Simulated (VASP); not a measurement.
A run of VASP 6.6.1 is set up as follows.

File INCAR:

```
SYSTEM = Hg2O
  ALGO = Normal
  EDIFF = 1E-6
  ENCUT = 600
  GGA = PE
  GGA_COMPAT = .False.
  ISIF = 2
  ISMEAR = 0
  LASPH = .True.
  LCHARG = .False.
  LREAL = .False.
  LWAVE = .False.
  NBANDS = 22
  NELM = 120
  PREC = Accurate
  SIGMA = 0.1
```

Contents of KPOINTS:

```
k-points
0
Gamma
  4 4 4
  0 0 0
```

POSCAR

```
Hg2O
1.0
    2.8222458401     -2.9848999979      0.0000000000
    2.8222458401      2.9848999979      0.0000000000
   -0.2332287055      0.0000000000      3.9218976166
Hg O
2 1
Direct
    0.3054821589      0.3054821589      0.3106726497
    0.6945178411      0.6945178411      0.6893273503
    0.0000000000      0.0000000000      0.0000000000
```

Potentials or basis: VASP PAW PBE potentials, release 64 (Hg, O).

Command:

```bash
$ cat potpaw_PBE.64/Hg/POTCAR potpaw_PBE.64/O/POTCAR > POTCAR
$ mpirun -np 1 vasp_std > vasp.out
```

(1) What does it give for the largest force?

(2) What does it give for the pressure?

(3) Estimate the band gap on the k mesh.

Results:

(1) 0.068 eV/Å.

(2) 1.1 GPa.

(3) 0.35 eV.

Caveat: spin-orbit coupling is left out, which moves the levels of the heavy elements.

Time and hardware: the PBE single point behind this (3 atoms in its input) took 36 s of wall time on one MPI rank of Intel Xeon (Emerald Rapids). The host was shared with other jobs.
